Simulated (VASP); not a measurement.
# WS2 in VASP: single point with PBEsol+D4

Aim: the single point of WS2 with PBEsol+D4.

Program: VASP 6.6.1. These are calculated values, not measurements. Logs are shortened: lines on timing, memory, paths and dates and some standing lists are left out, and cuts for length are marked.

## Step 1: The cell of the first run

The cell holds a slab with vacuum, 9 atoms: a = 5.423 Å, b = 5.423 Å, c = 26.720 Å, α = 90.00°, β = 90.00°, γ = 120.00°.

## Step 2: Single point, PBEsol+D4

The input, INCAR:

```
SYSTEM = WS2
PREC     = Accurate       ! precision mode
ENCUT    = 400            ! plane-wave cutoff, eV
EDIFF    = 1E-6           ! SCF threshold, eV
ISMEAR   = 0              ! smearing method
SIGMA    = 0.04           ! smearing width, eV
LREAL    = .False.        ! projectors in reciprocal space
LASPH    = .True.         ! aspherical terms in the spheres
NELM     = 120            ! most SCF steps
ALGO     = Normal         ! electronic algorithm
ISIF     = 2              ! what is computed and relaxed
LWAVE    = .False.        ! write WAVECAR
LCHARG   = .False.        ! write CHGCAR
LDIPOL   = .True.       
IDIPOL   = 3            
DIPOL    = 0.5 0.5 0.657
GGA      = PS             ! functional
IVDW     = 13             ! dispersion correction
NBANDS   = 49             ! bands
GGA_COMPAT= .False.      
NELMDL   = -8
```

The input, KPOINTS:

```
Automatic mesh
0
Gamma
  12 12 1
  0 0 0
```

The input, POSCAR:

```
WS2
1.0
    0.0000000285      5.4225969187      0.0000000000
   -4.6961067004     -2.7112984347      0.0000000000
    0.0000000000      0.0000000000     26.7196930852
S W
6 3
Direct
    0.1666666667      0.3333333333      0.5969557702
    0.8333333333      0.6666666667      0.5968386974
    0.5000000000      0.0000000000      0.5993437557
    0.1666666667      0.3333333333      0.7161165589
    0.8333333333      0.6666666667      0.7160582016
    0.5000000000      0.0000000000      0.7158393363
    0.4998446919      0.6652983842      0.6573347176
    0.1654536923      0.0001553081      0.6573347176
    0.8347016158      0.3345463077      0.6573347176
```

Potentials or basis: VASP PAW PBE potentials, release 64 (S, W_sv).

Run with:

```console
> cat potpaw_PBE.64/S/POTCAR potpaw_PBE.64/W_sv/POTCAR > POTCAR
> mpirun -np 1 vasp_std > vasp.out
```

OUTCAR:

```text
SYSTEM = WS2
   PREC = Accurate
   ENCUT = 400
   EDIFF = 1E-6
   ISMEAR = 0
   LREAL = .False.
   LASPH = .True.
   NELM = 120
   ISIF = 2
   GGA = PS
   IVDW = 13
   NELMDL = -8

 ion  position               nearest neighbor table
   1  0.167  0.333  0.597-   8 2.42   7 2.42   9 2.42
   2  0.833  0.667  0.597-   7 2.42   8 2.42   9 2.42
   3  0.500  0.000  0.599-   8 2.39   9 2.39   7 2.39
   4  0.167  0.333  0.716-   8 2.39   7 2.39   9 2.39
   5  0.833  0.667  0.716-   7 2.39   8 2.39   9 2.39
   6  0.500  0.000  0.716-   8 2.40   9 2.40   7 2.40
   7  0.500  0.665  0.657-   3 2.39   5 2.39   4 2.39   6 2.40   1 2.42   2 2.42   9 3.12   8 3.12
                             8 3.13   9 3.13   8 3.14   9 3.14
   8  0.165  0.000  0.657-   3 2.39   5 2.39   4 2.39   6 2.40   1 2.42   2 2.42   9 3.12   7 3.12
                             7 3.13   9 3.13   9 3.14   7 3.14
   9  0.835  0.335  0.657-   3 2.39   5 2.39   4 2.39   6 2.40   1 2.42   2 2.42   7 3.12   8 3.12
                             7 3.13   8 3.13   8 3.14   7 3.14

  LATTYP: Found a hexagonal cell.
 ALAT       =     5.4225969187
 C/A-ratio  =     4.9274717420

  Lattice vectors:

 A1 = (   0.0000000285,   5.4225969187,   0.0000000000)
 A2 = (  -4.6961067004,  -2.7112984347,   0.0000000000)
 A3 = (   0.0000000000,   0.0000000000,  26.7196930852)

Analysis of symmetry for initial positions (statically):
=====================================================================
 Subroutine PRICEL returns:
 Original cell was already a primitive cell.

 Routine SETGRP: Setting up the symmetry group for a
 hexagonal supercell.

 Subroutine GETGRP returns: Found  3 space group operations
 (whereof  1 operations were pure point group operations)
 out of a pool of 24 trial point group operations.

The static configuration has the point symmetry C_1 .
 The point group associated with its full space group is C_3 .

Analysis of symmetry for dynamics (positions and initial velocities):
=====================================================================
 Subroutine PRICEL returns:
 Original cell was already a primitive cell.

 Routine SETGRP: Setting up the symmetry group for a
 hexagonal supercell.

 Subroutine GETGRP returns: Found  3 space group operations
 (whereof  1 operations were pure point group operations)
 out of a pool of 24 trial point group operations.

The dynamic configuration has the point symmetry C_1 .
 The point group associated with its full space group is C_3 .

 Subroutine INISYM returns: Found  3 space group operations
 (whereof  1 operations are pure point group operations),
 and found     1 'primitive' translations

----------------------------------------------------------------------------------------

                                     Primitive cell

  volume of cell :     680.4195

  direct lattice vectors                    reciprocal lattice vectors
     0.000000029  5.422596919  0.000000000    -0.106471175  0.184413486  0.000000000
    -4.696106700 -2.711298435  0.000000000    -0.212942351  0.000000001  0.000000000
     0.000000000  0.000000000 26.719693085     0.000000000  0.000000000  0.037425580

  length of vectors
     5.422596919  5.422596919 26.719693085     0.212942351  0.212942351  0.037425580

  position of ions in fractional coordinates (direct lattice)
     0.166666667  0.333333333  0.596955770
     0.833333333  0.666666667  0.596838697
     0.500000000  1.000000000  0.599343756
     0.166666667  0.333333333  0.716116559
     0.833333333  0.666666667  0.716058202
     0.500000000  1.000000000  0.715839336
     0.499844692  0.665298384  0.657334718
     0.165453692  0.000155308  0.657334718
     0.834701616  0.334546308  0.657334718

  ion indices of the primitive-cell ions
   primitive index   ion index
                 1           1
                 2           2
                 3           3
                 4           4
                 5           5
                 6           6
                 7           7
                 8           8
                 9           9

----------------------------------------------------------------------------------------

 KPOINTS: Automatic mesh

Automatic generation of k-mesh.
 Grid dimensions read from file:
 generate k-points for:   12   12    1

 Generating k-lattice:

  Cartesian coordinates                     Fractional coordinates (reciprocal lattice)
    -0.008872598  0.015367791  0.000000000     0.083333333  0.000000000  0.000000000
    -0.017745196  0.000000000  0.000000000    -0.000000000  0.083333333  0.000000000
     0.000000000  0.000000000  0.037425580     0.000000000  0.000000000  1.000000000

  Length of vectors
     0.017745196  0.017745196  0.037425580

  Shift w.r.t. Gamma in fractional coordinates (k-lattice)
     0.000000000  0.000000000  0.000000000

 Subroutine IBZKPT returns following result:
 ===========================================

 Found     26 irreducible k-points:

 Following reciprocal coordinates:
            Coordinates               Weight
  0.000000  0.000000  0.000000      1.000000
  0.083333 -0.000000  0.000000      6.000000
  0.166667 -0.000000  0.000000      6.000000
  0.250000  0.000000  0.000000      6.000000
  0.333333 -0.000000  0.000000      6.000000
  0.416667 -0.000000  0.000000      6.000000
[... 16 lines left out ...]
  0.250000  0.250000  0.000000      6.000000
  0.333333  0.250000  0.000000      6.000000
 [... further k-points ...]
   k-points           NKPTS =     26   k-points in BZ     NKDIM =     26   number of bands    NBANDS=     49
   number of dos      NEDOS =    301   number of ions     NIONS =      9
   total plane-waves  NPLWV = 233280
   dimension x,y,z NGX =    36 NGY =   36 NGZ =  180
   dimension x,y,z NGXF=    72 NGYF=   72 NGZF=  360
   ions per type =               6   3
   NGX,Y,Z   is equivalent  to a cutoff of  11.04, 11.04, 11.20 a.u.
   NGXF,Y,Z  is equivalent  to a cutoff of  22.07, 22.07, 22.40 a.u.
 SYSTEM =  WS2
   PREC   = accura    normal or accurate (medium, high low for compatibility)
   ISTART =      0    job   : 0-new  1-cont  2-samecut
   ICHARG =      2    charge: 1-file 2-atom 10-const
   ISPIN  =      1    spin polarized calculation?
   LNONCOLLINEAR =      F non collinear calculations
   LSORBIT =      F    spin-orbit coupling
   LASPH  =      T    aspherical Exc in radial PAW
   ENCUT  =  400.0 eV  29.40 Ry    5.42 a.u.   8.84  8.84 43.57*2*pi/ulx,y,z
   NELM   =    120;   NELMIN=  2; NELMDL= -8     # of ELM steps
   EDIFF  = 0.1E-05   stopping-criterion for ELM
   LREAL  =      F    real-space projection
   EDIFFG = 0.1E-04   stopping-criterion for IOM
   NSW    =      0    number of steps for IOM
   IBRION =     -1    ionic relax: 0-MD 1-quasi-New 2-CG
   NFREE  =      0    steps in history (QN), initial steepest desc. (CG)
   ISIF   =      2    stress and relaxation
   ISYM   =      2    0-nonsym 1-usesym 2-fastsym
   POTIM  = 0.5000    time-step for ionic-motion
   TEBEG  =    0.0;   TEEND  =   0.0 temperature during run
   PSTRESS=    0.0 pullay stress
   NELECT =      78.0000    total number of electrons
   NUPDOWN=      -1.0000    fix difference up-down
   EMIN   =  10.00;   EMAX   =-10.00  energy-range for DOS
   EFERMI =   0.00;   METHOD = LEGACY
   ISMEAR =     0;   SIGMA  =   0.04  broadening in eV -4-tet -1-fermi 0-gaus
   EFERMI_NEDOS =   21; number of points for ismear=-14 and -15
   IALGO  =     38    algorithm
   IMIX   =      4    mixing-type and parameters
     AMIX     =   0.40;   BMIX     =  1.00
     AMIX_MAG =   1.60;   BMIX_MAG =  1.00
  volume/ion in A,a.u.               =      75.60       510.19
  Fermi-wavevector in a.u.,A,eV,Ry     =   0.795269  1.502841  8.605045  0.632453
  Thomas-Fermi vector in A             =   1.901564
   LORBIT       =      0    0 simple, 1 ext, 2 COOP (PROOUT), +10 PAW based schemes
   GGA     = PS    functional components
   LHFCALC =     F    Hartree Fock is set to
   AEXX    =    0.0000 exact exchange contribution
   IVDW    =    13    specifies the selected vdW correction
   LEPSILON=     F    determine dielectric tensor
   LRPA    =     F    only Hartree local field effects (RPA)
 non-spin polarized calculation
 Gauss-broadening in eV      SIGMA  =   0.04
  energy-cutoff  :      400.00
  volume of cell :      680.42
 maximum number of plane-waves:     12399
   NGX = 17   NGY = 17   NGZ = 87

 dipolmoment           0.000000      0.000000     -0.000374 electrons x Angstroem

 number of electron      78.0000026 magnetization

 dipolmoment           0.000000      0.000000      0.001803 electrons x Angstroem

 Free energy of the ion-electron system (eV)
  ---------------------------------------------------
  ext. energy  EPLUGINS =         0.00000000
  ---------------------------------------------------
  free energy    TOTEN  =       -75.70631102 eV

  energy without entropy =      -75.70631102  energy(sigma->0) =      -75.70631102

 E-fermi :  -2.4478     XC(G=0):  -2.9508

 val. band max:       -2.7599691002   @ k =   0.0000   0.0000   0.0000
 cond. band min:      -0.8078715525   @ k =   0.5000   0.0000   0.0000
 fundamental gap:      1.9520975478
 Fermi energy:        -2.4478167474

 k-point     1 :       0.0000    0.0000    0.0000
  band No.  band energies     occupation
      1     -76.6628      2.00000
      2     -76.6387      2.00000
      3     -76.6387      2.00000
      4     -41.0310      2.00000
      5     -41.0283      2.00000
      6     -40.9921      2.00000
[... 41 lines left out ...]
     48       1.3024      0.00000
     49       1.4754      0.00000
[... 1194 lines left out ...]
     48       1.1267      0.00000
     49       1.7094      0.00000

 [... further k-points ...]

------------------------ aborting loop because EDIFF is reached ----------------------------------------

 vacuum level on the upper side and lower side of the slab       (xc-potential included)        -0.001        -0.013

  DFT-D4 for vdW energy calculation

  Edisp (eV):   -1.57328

  FORCE on cell =-STRESS in cart. coord.  units (eV):
  Direction    XX          YY          ZZ          XY          YZ          ZX
  --------------------------------------------------------------------------------------
  -------------------------------------------------------------------------------------
  Total      -0.54844    -0.54844    -1.77118     0.00000     0.00000     0.00000
  in kB      -1.29141    -1.29141    -4.17057     0.00000     0.00000     0.00000
  external pressure =       -2.25 kB  Pullay stress =        0.00 kB

 VOLUME and BASIS-vectors are now :
 -----------------------------------------------------------------------------
  energy-cutoff  :      400.00
  volume of cell :      680.42
      direct lattice vectors                 reciprocal lattice vectors
     0.000000029  5.422596919  0.000000000    -0.106471175  0.184413486  0.000000000
    -4.696106700 -2.711298435  0.000000000    -0.212942351  0.000000001  0.000000000
     0.000000000  0.000000000 26.719693085     0.000000000  0.000000000  0.037425580

 POSITION                                       TOTAL-FORCE (eV/Angst)
 -----------------------------------------------------------------------------------
     -1.56537      0.00000     15.95047        -0.000000     -0.000000      0.638892
     -3.13074      2.71130     15.94735        -0.000000     -0.000000      0.693161
      0.00000      2.71130     16.01428        -0.000000     -0.000000     -0.186511
     -1.56537      0.00000     19.13441        -0.000000      0.000000      0.009816
     -3.13074      2.71130     19.13286        -0.000000     -0.000000      0.014233
      0.00000      2.71130     19.12701        -0.000000      0.000000      0.078288
     -3.12431      0.90663     17.56378         0.079616      0.070323     -0.415960
     -0.00073      0.89677     17.56378         0.021094     -0.104111     -0.415960
     -1.57107      3.61920     17.56378        -0.100709      0.033788     -0.415960
 -----------------------------------------------------------------------------------
    total drift:                                0.000002     -0.000001      0.001010

  FREE ENERGIE OF THE ION-ELECTRON SYSTEM (eV)
  ---------------------------------------------------
  free  energy   TOTEN  =       -77.2795862369 eV

  energy  without entropy=      -77.2795862369  energy(sigma->0) =      -77.27958624

 vacuum level on the upper side and lower side of the slab         2.914         2.902
```

It took 20 min on 1 thread of Intel Xeon 8259CL, shared host; peak memory 0.74 GiB.

Results:

| Item | Value |
| --- | --- |
| Free energy | -77.2796 eV |
| Largest force | 0.693 eV/Å |
| Band gap on the k mesh | 1.95 eV |
| Dispersion energy per atom | -0.175 eV |

Forces in eV/Å, atoms in the order of the input:
```
S    0.000  0.000  0.639
S    0.000  0.000  0.693
S    0.000  0.000 -0.187
S    0.000  0.000  0.010
S    0.000  0.000  0.014
S    0.000  0.000  0.078
W    0.080  0.070 -0.416
W    0.021 -0.104 -0.416
W   -0.101  0.034 -0.416
```

Caveat: the PAW data sets were made with another functional, which shifts forces and pressure a little; spin-orbit coupling is left out, which moves the levels of the heavy elements.
